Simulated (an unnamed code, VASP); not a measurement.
## One calculation of EuBi, two programs

```
CELL_PARAMETERS angstrom
0.00000 3.71093 3.71093
3.71093 0.00000 3.71093
3.71093 3.71093 0.00000
ATOMIC_POSITIONS crystal
Eu 0.00000 0.00000 0.00000
Bi 0.25000 0.25000 0.25000
```

Alike in both runs: task single point; functional LDA; k mesh 8 × 8 × 8; occupations gaussian, width 0.05 eV; collinear spin.

```csv
,VASP,unnamed code
version,VASP 6.6.1,unnamed code
potentials or method,"VASP PAW PBE potentials, release 64 (Eu, Bi_d)","scalar-relativistic, plane waves, PAW"
plane-wave cutoff (eV),520,420
valence electrons in the cell,32,32
```

The unnamed code gave:

```
gap on the k mesh at the Fermi level (eV)                     : none
pressure (GPa)                                                : -2.1
net moment per atom (μB)                                      : 3.00
size of the moment on the site where the two differ most (μB) : 6.60
```

What did VASP give for the same quantities?

gap on the k mesh at the Fermi level (eV): none; pressure (GPa): -2.2; net moment per atom (μB): 3.01; size of the moment on the site where the two differ most (μB): 6.43.

VASP's potentials were made for PBE, not for LDA. LDA's correlation is that of Perdew and Zunger in VASP and of Perdew and Wang (1992) in the unnamed code. Site moments also hang on the region over which each program counts them. A gap of «none» marks a metal or a gap that the smearing closes.

Neither program's run includes spin-orbit coupling.

Run times:

- unnamed code: 7.6 s of wall time on 2 threads of an AMD EPYC 7R43 (Zen 3), started by `dft run input.yaml --threads 2 --pin off --max-ram 2662MiB --backend cpu --events-out ev --progress --plain --runs-dir out`.

Each run was timed once on a shared host, so it is rough. A time includes anything else that the run computed. The unnamed code was a development build.
